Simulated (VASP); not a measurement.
ZrN:

```
Zr N
1.0
     0.00000    2.32141    2.32141
     2.32141    0.00000    2.32141
     2.32141    2.32141    0.00000
Zr N
1 1
Direct
  0.00000 0.00000 0.00000
  0.50000 0.50000 0.50000
```

Base run:

* Program: VASP 6.6.1
* Functional: LDA
* Potentials or basis: VASP PAW LDA potentials, release 64 (Zr_sv, N)
* Cutoff: 600 eV
* k mesh: 18 × 18 × 18
* Occupations: gaussian, width 0.15 eV
* Spin: collinear spin
* Starting moments: [0.75, 0.0] μB
* Fixed moment: 0.75 μB

Its results: pressure -14.7 GPa; site moments Zr +0.42; N +0.09 μB.

**Question.** The run is repeated on the same cell with these changes: fixed moment from 0.75 μB to 0.375 μB; moments at the start from [0.75, 0.0] to [0.38, 0.0]. What comes out?

**Answer.** Pressure -17.2 GPa; site moments Zr +0.21; N +0.04 μB.

Caveats: the cell stands under tension; the total moment is fixed, so each spin has its own Fermi level and the state may be an excited one.

Timing: of two timed runs behind this (LDA single point; inputs of 2 atoms), the shorter took 5.1 min of wall time and the longer 5.8 min, on one MPI rank of virtual AMD Turin. Launch command: `mpirun -np 1 vasp_std > vasp.out`. The hosts were shared with other jobs, which can slow a run.
